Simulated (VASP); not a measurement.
Here is a VASP 6.6.1 calculation.

File INCAR:

```
SYSTEM = MoSeS
  PREC = Accurate
  ENCUT = 400
  EDIFF = 1E-6
  ISMEAR = 0
  SIGMA = 0.04
  LREAL = .False.
  LASPH = .True.
  NELM = 120
  ALGO = Normal
  ISIF = 2
  LWAVE = .False.
  LCHARG = .True.
  LDIPOL = .True.
  IDIPOL = 3
  DIPOL = 0.5 0.5 0.637
  GGA = PS
  LELF = .True.
  LVHAR = .True.
  LVACPOTAV = .True.
  NBANDS = 20
  GGA_COMPAT = .False.
  NELMDL = -8
```

File KPOINTS:

```
Automatic mesh
0
Gamma
  12 12 1
  0 0 0
```

The input POSCAR:

```
MoSeS
1.0
    3.2029171196      0.0000000000      0.0000000000
   -1.6014585598      2.7738075918      0.0000000000
    0.0000000000      0.0000000000     25.5060974895
S Mo Se
1 1 1
Direct
    0.3333333333      0.6666666667      0.5737174231
    1.0000000000      0.0000000000      0.6351754818
    0.3333333333      0.6666666667      0.7017292261
```

Potentials or basis: VASP PAW PBE potentials, release 64 (S, Mo_sv, Se).

The run is started by

```console
$ cat potpaw_PBE.64/S/POTCAR potpaw_PBE.64/Mo_sv/POTCAR potpaw_PBE.64/Se/POTCAR > POTCAR
$ mpirun -np 1 vasp_std > vasp.out
```

(1) Estimate the band gap on the k mesh.

(2) Predict the largest force.

Results:

(1) 1.69 eV (least direct gap 1.73 eV).

(2) 0.687 eV/Å.

Caveat: the PAW data sets were made with another functional, which shifts forces and pressure a little.

The PBEsol single point behind this (3 atoms in its input) took 1.9 min on one MPI rank of Intel Xeon 8481C. The host was shared with other jobs, which can slow a run.
